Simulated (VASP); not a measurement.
# Mg3Zr (P1) in VASP: a series of runs, part 2 of 2

VASP 6.6.1. The steps go on from the part before.

## Step 3: Single point, LDA

This run uses another cell than the first one, of 20.93 Å³/atom.

The input, INCAR:

```
ALGO     = Normal         # electronic algorithm
EDIFF    = 1E-7           # SCF threshold, eV
ENCUT    = 520            # plane-wave cutoff, eV
GGA      = CA             # functional
ISIF     = 2              # what is computed and relaxed
ISMEAR   = 0              # smearing method
LASPH    = True           # aspherical terms in the spheres
LCHARG   = False          # write CHGCAR
LREAL    = False          # projectors in reciprocal space
LWAVE    = False          # write WAVECAR
NBANDS   = 17             # bands
NELM     = 80             # most SCF steps
PREC     = Accurate       # precision mode
SIGMA    = 0.05           # smearing width, eV
```

The input, KPOINTS:

```
k-points
0
Gamma
  5 5 5
```

The input, POSCAR:

```
Mg3Zr
1.0
   -0.0044885738      3.4599014956      3.4671286114
    3.4727072708     -0.0102916953      3.4729318636
    3.4714367707      3.4644342457     -0.0090213792
Mg Zr
3 1
Direct
    0.0028710088      0.0037590601     -0.0055608547
    0.2567503276      0.2505571930      0.2432531525
    0.7562908907      0.7533227041      0.7484008273
    0.5024977574      0.5122107747      0.4882288508
```

Potentials or basis: VASP PAW LDA potentials, release 64 (Mg, Zr_sv).

On the command line:

```console
cat potpaw_LDA.64/Mg/POTCAR potpaw_LDA.64/Zr_sv/POTCAR > POTCAR
mpirun -np 1 vasp_std > vasp.out
```

OUTCAR:

```text
EDIFF = 1E-7
   ENCUT = 520
   GGA = CA
   ISIF = 2
   ISMEAR = 0
   LASPH = True
   LREAL = False
   NELM = 80
   PREC = Accurate

 ion  position               nearest neighbor table
   1  0.003  0.004  0.994-   3 2.97   2 2.99   2 3.00   3 3.01   2 3.02   3 3.02   2 3.02   3 3.03
                             4 3.44   4 3.45   4 3.47   4 3.48   4 3.49   4 3.50
   2  0.257  0.251  0.243-   4 2.97   1 2.99   1 3.00   4 3.01   1 3.02   4 3.02   1 3.02   4 3.03
                             3 3.45   3 3.45   3 3.47   3 3.48   3 3.48   3 3.50
   3  0.756  0.753  0.748-   4 2.97   1 2.97   4 2.99   1 3.01   1 3.02   4 3.02   1 3.03   4 3.05
                             2 3.45   2 3.45   2 3.47   2 3.48   2 3.48   2 3.50
   4  0.502  0.512  0.488-   2 2.97   3 2.97   3 2.99   2 3.01   3 3.02   2 3.02   2 3.03   3 3.05
                             1 3.44   1 3.45   1 3.47   1 3.48   1 3.49   1 3.50

  LATTYP: Found a triclinic cell.
 ALAT       =     8.5007042035
 B/A-ratio  =     0.5762057551
 C/A-ratio  =     0.8174188374
 COS(alpha) =     0.0018296340
 COS(beta)  =     0.4101415224
 COS(gamma) =     0.8656588135

  Lattice vectors:

 A1 = (  -3.4804139183,   3.4553687455,   6.9432786020)
 A2 = (  -0.0044885738,   3.4599014956,   3.4671286114)
 A3 = (  -6.9486326153,   0.0057589452,   0.0032181270)

Analysis of symmetry for initial positions (statically):
=====================================================================
 Subroutine PRICEL returns:
 Original cell was already a primitive cell.

 Routine SETGRP: Setting up the symmetry group for a
 triclinic supercell.

 Subroutine GETGRP returns: Found  1 space group operations
 (whereof  1 operations were pure point group operations)
 out of a pool of  2 trial point group operations.

The static configuration has the point symmetry C_1 .

Analysis of symmetry for dynamics (positions and initial velocities):
=====================================================================
 Subroutine PRICEL returns:
 Original cell was already a primitive cell.

 Routine SETGRP: Setting up the symmetry group for a
 triclinic supercell.

 Subroutine GETGRP returns: Found  1 space group operations
 (whereof  1 operations were pure point group operations)
 out of a pool of  2 trial point group operations.

The dynamic configuration has the point symmetry C_1 .

 Subroutine INISYM returns: Found  1 space group operations
 (whereof  1 operations are pure point group operations),
 and found     1 'primitive' translations

----------------------------------------------------------------------------------------

                                     Primitive cell

  volume of cell :      83.7120

  direct lattice vectors                    reciprocal lattice vectors
    -0.004488574  3.459901496  3.467128611    -0.143726777  0.144392641  0.144145376
     3.472707271 -0.010291695  3.472931864     0.143860581 -0.143777260  0.143663804
     3.471436771  3.464434246 -0.009021379     0.143966092  0.144016581 -0.143530003

  length of vectors
     4.898154685  4.911319317  4.904412226     0.249568649  0.249012160  0.249134247

  position of ions in fractional coordinates (direct lattice)
     0.002871009  0.003759060  0.994439145
     0.256750328  0.250557193  0.243253153
     0.756290891  0.753322704  0.748400827
     0.502497757  0.512210775  0.488228851

  ion indices of the primitive-cell ions
[... 36 lines left out ...]
  0.400000 -0.000000 -0.000000      2.000000
 -0.000000  0.200000  0.000000      2.000000
  0.200000  0.200000 -0.000000      2.000000
  0.400000  0.200000  0.000000      2.000000
[... 16 lines left out ...]
 -0.200000  0.200000  0.200000      2.000000
 -0.000000  0.400000  0.200000      2.000000
 [... further k-points ...]
   k-points           NKPTS =     63   k-points in BZ     NKDIM =     63   number of bands    NBANDS=     17
   number of dos      NEDOS =    301   number of ions     NIONS =      4
   total plane-waves  NPLWV =  51840
   dimension x,y,z NGX =    36 NGY =   40 NGZ =   36
   dimension x,y,z NGXF=    72 NGYF=   80 NGZF=   72
   ions per type =               3   1
   NGX,Y,Z   is equivalent  to a cutoff of  12.22, 13.54, 12.20 a.u.
   NGXF,Y,Z  is equivalent  to a cutoff of  24.44, 27.08, 24.41 a.u.
 SYSTEM =  unknown system
   PREC   = accura    normal or accurate (medium, high low for compatibility)
   ISTART =      0    job   : 0-new  1-cont  2-samecut
   ICHARG =      2    charge: 1-file 2-atom 10-const
   ISPIN  =      1    spin polarized calculation?
   LNONCOLLINEAR =      F non collinear calculations
   LSORBIT =      F    spin-orbit coupling
   LASPH  =      T    aspherical Exc in radial PAW
   ENCUT  =  520.0 eV  38.22 Ry    6.18 a.u.   9.11  9.13  9.12*2*pi/ulx,y,z
   NELM   =     80;   NELMIN=  2; NELMDL= -5     # of ELM steps
   EDIFF  = 0.1E-06   stopping-criterion for ELM
   LREAL  =      F    real-space projection
   EDIFFG = 0.1E-05   stopping-criterion for IOM
   NSW    =      0    number of steps for IOM
   IBRION =     -1    ionic relax: 0-MD 1-quasi-New 2-CG
   NFREE  =      0    steps in history (QN), initial steepest desc. (CG)
   ISIF   =      2    stress and relaxation
   ISYM   =      2    0-nonsym 1-usesym 2-fastsym
   POTIM  = 0.5000    time-step for ionic-motion
   TEBEG  =    0.0;   TEEND  =   0.0 temperature during run
   PSTRESS=    0.0 pullay stress
   NELECT =      18.0000    total number of electrons
   NUPDOWN=      -1.0000    fix difference up-down
   EMIN   =  10.00;   EMAX   =-10.00  energy-range for DOS
   EFERMI =   0.00;   METHOD = LEGACY
   ISMEAR =     0;   SIGMA  =   0.05  broadening in eV -4-tet -1-fermi 0-gaus
   EFERMI_NEDOS =   21; number of points for ismear=-14 and -15
   IALGO  =     38    algorithm
   IMIX   =      4    mixing-type and parameters
     AMIX     =   0.40;   BMIX     =  1.00
     AMIX_MAG =   1.60;   BMIX_MAG =  1.00
  volume/ion in A,a.u.               =      20.93       141.23
  Fermi-wavevector in a.u.,A,eV,Ry     =   0.980776  1.853398 13.087737  0.961922
  Thomas-Fermi vector in A             =   2.111732
   LORBIT       =      0    0 simple, 1 ext, 2 COOP (PROOUT), +10 PAW based schemes
   GGA     = CA    functional components
   LHFCALC =     F    Hartree Fock is set to
   AEXX    =    0.0000 exact exchange contribution
   IVDW    =     0    specifies the selected vdW correction
   LEPSILON=     F    determine dielectric tensor
   LRPA    =     F    only Hartree local field effects (RPA)
 non-spin polarized calculation
 Gauss-broadening in eV      SIGMA  =   0.05
  energy-cutoff  :      520.00
  volume of cell :       83.71
 maximum number of plane-waves:      2263
   NGX = 19   NGY = 19   NGZ = 19

 number of electron      18.0000000 magnetization

 Free energy of the ion-electron system (eV)
  ---------------------------------------------------
  ext. energy  EPLUGINS =         0.00000000
  ---------------------------------------------------
  free energy    TOTEN  =       -14.42046007 eV

  energy without entropy =      -14.41828675  energy(sigma->0) =      -14.41937341

 E-fermi :   4.5483     XC(G=0):  -9.7382

 val. band max:        4.4909280178   @ k =  -0.2000  -0.4000   0.2000
 cond. band min:       4.5664531746   @ k =   0.4000   0.0000   0.4000
 fundamental gap:      0.0755251568
 Fermi energy:         4.5482624913

 k-point     1 :       0.0000    0.0000    0.0000
  band No.  band energies     occupation
      1     -44.3638      2.00000
      2     -22.5559      2.00000
      3     -22.5539      2.00000
      4     -22.5494      2.00000
      5      -2.2940      2.00000
      6       3.4030      2.00000
[... 457 lines left out ...]
      4     -22.5521      2.00000
      5      -0.8456      2.00000
      6       1.7516      2.00000
[... 9 lines left out ...]
     16       9.7136      0.00000
     17      10.2709      0.00000

 [... further k-points ...]

------------------------ aborting loop because EDIFF is reached ----------------------------------------

  FORCE on cell =-STRESS in cart. coord.  units (eV):
  Direction    XX          YY          ZZ          XY          YZ          ZX
  --------------------------------------------------------------------------------------
  -------------------------------------------------------------------------------------
  Total       -0.7722150     -0.7500874     -0.7713513      0.0317929      0.0600663     -0.0017621
  in kB      -14.7795521    -14.3560483    -14.7630219      0.6084895      1.1496187     -0.0337258
  external PRESSURE =     -14.6328741 kB  Pullay stress =       0.0000000 kB

 VOLUME and BASIS-vectors are now :
 -----------------------------------------------------------------------------
  energy-cutoff  :      520.00
  volume of cell :       83.71
      direct lattice vectors                 reciprocal lattice vectors
    -0.004488574  3.459901496  3.467128611    -0.143726777  0.144392641  0.144145376
     3.472707271 -0.010291695  3.472931864     0.143860581 -0.143777260  0.143663804
     3.471436771  3.464434246 -0.009021379     0.143966092  0.144016581 -0.143530003

 POSITION                                       TOTAL-FORCE (eV/Angst)
 -----------------------------------------------------------------------------------
      3.46517      3.45506      0.01404        -0.000367      0.044952      0.032194
      1.71340      1.72849      1.75816         0.089244     -0.107095      0.070483
      5.21070      5.20172      5.23164        -0.033582     -0.178966      0.034950
      3.47136      3.42476      3.51669        -0.055295      0.241109     -0.137628
 -----------------------------------------------------------------------------------
    total drift:                                0.000018     -0.000036      0.000022

  FREE ENERGIE OF THE ION-ELECTRON SYSTEM (eV)
  ---------------------------------------------------
  free  energy   TOTEN  =       -14.4204600682 eV

  energy  without entropy=      -14.4182867464  energy(sigma->0) =      -14.41937341
```

Run time: 2.2 min. Hardware: 1 thread of Intel Xeon 8259CL, shared host; peak memory 0.24 GiB.

Results:

| Property | Result |
| --- | --- |
| Free energy | -14.4205 eV |
| Pressure | -1.5 GPa |
| Largest force | 0.283 eV/Å |
| Band gap on the k mesh | zero (bands 9 and 10 overlap by 0.52 eV) |

Forces on the atoms (eV/Å):
```
Mg   0.000  0.045  0.032
Mg   0.089 -0.107  0.070
Mg  -0.034 -0.179  0.035
Zr  -0.055  0.241 -0.138
```

## Step 4: Single point, LDA

This run uses another cell than the first one, of 20.97 Å³/atom.

The input, INCAR:

```
SYSTEM = Mg3Zr
  PREC = Accurate
  ENCUT = 520
  EDIFF = 1E-6
  ISMEAR = 0
  SIGMA = 0.05
  LREAL = .False.
  LASPH = .True.
  NELM = 60
  ALGO = Normal
  ISIF = 2
  LWAVE = .False.
  LCHARG = .False.
  NBANDS = 17
```

The input, KPOINTS:

```
Automatic mesh
0
Gamma
  5 5 5
  0 0 0
```

The input, POSCAR:

```
Mg3Zr
1.0
   -0.0040750627      3.4634614023      3.4701146325
    3.4751181762     -0.0092876631      3.4753270649
    3.4740269620      3.4675828145     -0.0081964292
Mg Zr
3 1
Direct
    0.0033294089      0.0030943723     -0.0050300033
    0.2557268374      0.2520583594      0.2417625856
    0.7551919949      0.7552213185      0.7472190746
    0.5041617657      0.5094756558      0.4903703363
```

On the command line:

```console
cat potpaw_LDA.64/Mg/POTCAR potpaw_LDA.64/Zr_sv/POTCAR > POTCAR
mpirun -np 1 vasp_std > vasp.out
```

It took 1.7 min on 1 thread of Intel Xeon 8259CL, shared host; peak memory 0.25 GiB.

Results (log left out):

```
Free energy            : -14.4235 eV
Pressure               : -1.6 GPa
Largest force          : 0.156 eV/Å
Band gap on the k mesh : zero (bands 9 and 10 overlap by 0.53 eV)
```

Forces in eV/Å, atoms in the order of the input:
```
Mg   0.004  0.014  0.038
Mg   0.080 -0.025  0.050
Mg  -0.049 -0.102  0.012
Zr  -0.036  0.113 -0.101
```

Stress tensor (GPa, compression positive):
```
-1.62  0.05 -0.01
 0.05 -1.57  0.10
-0.01  0.10 -1.62
```

Levels at points of the mesh, in eV from the Fermi level:
| k point | band 7 | band 8 | band 9 | band 10 | band 11 | band 12 |
| --- | --- | --- | --- | --- | --- | --- |
| (0.00, 0.00, 0.00) | -1.13 | -1.11 | 0.11 | 0.12 | 2.16 | 2.18 |

## Step 5: Single point, LDA

This run uses another cell than the first one, of 20.93 Å³/atom.

The input, INCAR:

```
SYSTEM = Mg3Zr
ALGO = Normal
EDIFF = 1E-6
ENCUT = 520
GGA = CA
ISIF = 2
ISMEAR = 0
LASPH = .True.
LCHARG = .False.
LREAL = .False.
LWAVE = .False.
NBANDS = 17
NELM = 80
PREC = Accurate
SIGMA = 0.05
```

The input, KPOINTS:

```
k-points
0
Gamma
  5 5 5
  0 0 0
```

The input, POSCAR:

```
Mg3Zr
1.0
   -0.0038404994      3.4615794800      3.4679583929
    3.4725008759     -0.0085927166      3.4727100615
    3.4716361568      3.4654669580     -0.0077278046
Mg Zr
3 1
Direct
    0.0036325400      0.0029724595     -0.0049260851
    0.2552157326      0.2530566214      0.2413037203
    0.7547067636      0.7560349189      0.7463049842
    0.5048550288      0.5077856967      0.4916393748
```

On the command line:

```console
cat potpaw_LDA.64/Mg/POTCAR potpaw_LDA.64/Zr_sv/POTCAR > POTCAR
mpirun -np 1 vasp_std > vasp.out
```

It took 91 s on 1 thread of Intel Xeon 8259CL, shared host; peak memory 0.24 GiB.

The run converged. Its results:

- Free energy: -14.4268 eV
- Pressure: -1.5 GPa
- Largest force: 0.089 eV/Å
- Band gap on the k mesh: zero (bands 9 and 10 overlap by 0.53 eV)

Forces in eV/Å, atoms in the order of the input:
```
Mg   0.006 -0.001  0.039
Mg   0.067  0.011  0.034
Mg  -0.050 -0.059 -0.002
Zr  -0.023  0.049 -0.071
```

Stress tensor (GPa, compression positive):
```
-1.51  0.05 -0.01
 0.05 -1.46  0.10
-0.01  0.10 -1.51
```

Levels at points of the mesh, in eV from the Fermi level:
| k point | band 5 | band 6 | band 7 | band 8 | band 9 | band 10 | band 11 | band 12 | band 13 | band 14 |
| --- | --- | --- | --- | --- | --- | --- | --- | --- | --- | --- |
| (0.00, 0.00, 0.00) | -6.84 | -1.14 | -1.14 | -1.12 | 0.11 | 0.12 | 2.17 | 2.18 | 2.18 | 3.42 |

## Step 6: The runs side by side

| cell | gap on the mesh (eV) | pressure (GPa) | largest force (eV/Å) |
| --- | --- | --- | --- |
| a = 4.883, b = 4.892, c = 4.888 Å, angles 60.1, 60.2, 60.1°, 4 atoms, atomic positions A | none | -0.9 | 0.06 |
| a = 4.898, b = 4.911, c = 4.904 Å, angles 60.2, 60.2, 60.1°, 4 atoms, atomic positions B | none | -1.5 | 0.28 |
| a = 4.903, b = 4.915, c = 4.908 Å, angles 60.1, 60.2, 60.1°, 4 atoms, atomic positions C | none | -1.6 | 0.16 |
| a = 4.900, b = 4.911, c = 4.905 Å, angles 60.1, 60.2, 60.1°, 4 atoms, atomic positions D | none | -1.5 | 0.09 |

Alike in all rows: task single point; level LDA; potentials or basis VASP PAW LDA potentials, release 64 (Mg, Zr_sv); no spin polarisation; k mesh 5 × 5 × 5; cutoff (eV) 520; smearing gaussian 0.05 eV.

Total energies depend on the potentials used, so only differences within one code and one set of settings carry meaning.
